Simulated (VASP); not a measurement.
Set up this calculation in VASP 6.6.1, as the native input.

```
Task                   : single point
Functional             : r2SCAN
Potentials or basis    : VASP PAW PBE potentials, release 64 (Bi_d)
Cutoff                 : 520 eV
k mesh                 : 14 × 14 × 14
Occupations            : fermi-dirac, width 0.1 eV
Spin                   : no spin polarisation
Dipole correction      : no
Further INCAR settings : ALGO = Normal; EDIFF = 1e-07; NBANDS = 22
```

Bi:

```
Bi
1.0
     2.26726    1.30900    4.11667
    -2.26726    1.30900    4.11667
     0.00000   -2.61800    4.11667
Bi
2
Direct
  0.23171 0.23171 0.23171
  0.76829 0.76829 0.76829
```

The input as run:

POSCAR

```
Bi
1.0
    2.2672584744      1.3090022905      4.1166686089
   -2.2672584744      1.3090022905      4.1166686089
    0.0000000000     -2.6180045810      4.1166686089
Bi
2
Direct
    0.2317091237      0.2317091237      0.2317091237
    0.7682908763      0.7682908763      0.7682908763
```

INCAR.step1

```
SYSTEM = Bi
PREC = Accurate
ENCUT = 520
ISMEAR = -1
SIGMA = 0.1
LREAL = .FALSE.
LASPH = .TRUE.
NELM = 80
NBANDS = 22
GGA = PE
ALGO = Normal
EDIFF = 1E-4
LWAVE = .TRUE.
LCHARG = .FALSE.
```

INCAR.step2

```
SYSTEM = Bi
PREC = Accurate
ENCUT = 520
EDIFF = 1E-7
ISMEAR = -1
SIGMA = 0.1
LREAL = .FALSE.
LASPH = .TRUE.
NELM = 80
ALGO = Normal
ISIF = 2
LWAVE = .FALSE.
LCHARG = .FALSE.
METAGGA = R2SCAN
LMIXTAU = .TRUE.
NBANDS = 22
ISTART = 1
```

KPOINTS

```
Automatic mesh
0
G
  14 14 14
  0 0 0
```

Potentials or basis: VASP PAW PBE potentials, release 64 (Bi_d).

Command:

```bash
$ cat potpaw_PBE.64/Bi_d/POTCAR > POTCAR
$ cp INCAR.step1 INCAR
$ mpirun -np 1 vasp_std > vasp.out
$ cp INCAR.step2 INCAR
$ mpirun -np 1 vasp_std > vasp.out
```

It gave:

```json
{"Pressure": "0.0 GPa", "Largest force": "0.008 eV/Å", "Band gap on the k mesh": "zero (bands 15 and 16 overlap by 0.15 eV)"}
```

Caveat: the PAW data sets were made with another functional, which shifts forces and pressure a little; spin-orbit coupling is left out, which moves the levels of the heavy elements.

It took 16 min on 1 thread of Intel(R) Xeon(R) Platinum 8488C (Sapphire Rapids), with other jobs on the host, peak memory 0.48 GiB.
